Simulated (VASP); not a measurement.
A run of VASP 6.6.1 is set up as follows.

INCAR

```
SYSTEM = MoS
PREC     = Accurate       ! precision mode
ENCUT    = 600            ! plane-wave cutoff, eV
EDIFF    = 1E-7           ! SCF threshold, eV
ISMEAR   = 0              ! smearing method
SIGMA    = 0.1            ! smearing width, eV
LREAL    = .False.        ! projectors in reciprocal space
LASPH    = .True.         ! aspherical terms in the spheres
NELM     = 150            ! most SCF steps
ALGO     = Fast           ! electronic algorithm
ISIF     = 3              ! what is computed and relaxed
LWAVE    = .False.        ! write WAVECAR
LCHARG   = .False.        ! write CHGCAR
ISPIN    = 2              ! spin polarisation
MAGMOM   = 0.43 0         ! initial moments
LORBIT   = 11             ! projections on sites
LMAXMIX  = 4              ! l up to which the mixer works
GGA      = PE             ! functional
IBRION   = 2              ! ionic algorithm
NSW      = 100            ! ionic steps
EDIFFG   = -0.01          ! ionic threshold
```

KPOINTS

```
regular mesh
0
Gamma
  20 20 20
  0 0 0
```

Contents of POSCAR:

```
MoS
1.0
    0.0000000000      2.4804599030      2.4804599030
    2.4804599030      0.0000000000      2.4804599030
    2.4804599030      2.4804599030      0.0000000000
Mo S
1 1
Direct
    0.5000000000      0.5000000000      0.5000000000
    0.0000000000      0.0000000000      0.0000000000
```

Potentials or basis: VASP PAW PBE potentials, release 64 (Mo_sv, S).

The run is started by

```bash
$ cat potpaw_PBE.64/Mo_sv/POTCAR potpaw_PBE.64/S/POTCAR > POTCAR
$ mpirun -np 1 vasp_std > vasp.out
```

Question: Estimate the relaxed cell.

Answer: a = 3.505 Å, b = 3.505 Å, c = 3.505 Å, α = 60.00°, β = 60.00°, γ = 60.00°.

Question: Estimate the band gap on the k mesh.

Answer: Zero (filled and empty bands overlap).

Question: Predict the relaxed volume.

Answer: 15.23 Å³/atom.

Question: Estimate the space group after relaxing (to 0.1 Å).

Answer: Fm-3m (No. 225).

Final structure:
```
Mo S
1.0
     0.00000    2.47863    2.47863
     2.47863    0.00000    2.47863
     2.47863    2.47863    0.00000
Mo S
1 1
Direct
  0.50000 0.50000 0.50000
  0.00000 0.00000 0.00000
```

Run time: the PBE cell relaxation behind this (2 atoms in its input) took 18 min (wall time) on one MPI rank of virtual AMD Turin. The host was shared with other jobs.
